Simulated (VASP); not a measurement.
A run of VASP 6.6.1 is set up as follows.

Contents of INCAR:

```
PREC     = Accurate       # precision mode
ENCUT    = 500            # plane-wave cutoff, eV
EDIFF    = 1E-6           # SCF threshold, eV
ISMEAR   = -1             # smearing method
SIGMA    = 0.1            # smearing width, eV
LREAL    = F              # projectors in reciprocal space
LASPH    = T              # aspherical terms in the spheres
NELM     = 120            # most SCF steps
ALGO     = Normal         # electronic algorithm
ISIF     = 2              # what is computed and relaxed
LWAVE    = F              # write WAVECAR
LCHARG   = F              # write CHGCAR
GGA      = PE             # functional
NBANDS   = 15             # bands
GGA_COMPAT= F
```

File KPOINTS:

```
Automatic mesh
0
Gamma
  4 4 4
```

POSCAR

```
CsBr
1.0
    0.0000000000      3.6395080000      3.6395080000
    3.6395080000      0.0000000000      3.6395080000
    3.6395080000      3.6395080000      0.0000000000
Cs Br
1 1
Direct
    0.0000000000      0.0000000000      0.0000000000
    0.5000000000      0.5000000000      0.5000000000
```

Potentials or basis: VASP PAW PBE potentials, release 64 (Cs_sv, Br).

Command:

```sh
$ cat potpaw_PBE.64/Cs_sv/POTCAR potpaw_PBE.64/Br/POTCAR > POTCAR
$ mpirun -np 1 vasp_std > vasp.out
```

**Question.** Predict the band gap on the k mesh.

**Answer.** 4.37 eV, direct.

**Question.** Predict the pressure.

**Answer.** 0.6 GPa.

Caveat: spin-orbit coupling is left out, which moves the levels of the heavy elements. As with any semilocal functional, this PBE gap is likely too small.

Run time: the PBE single point behind this (2 atoms in its input) took 35 s (wall time) on one MPI rank of Intel Xeon 8259CL. The host was shared, so the time is rough.
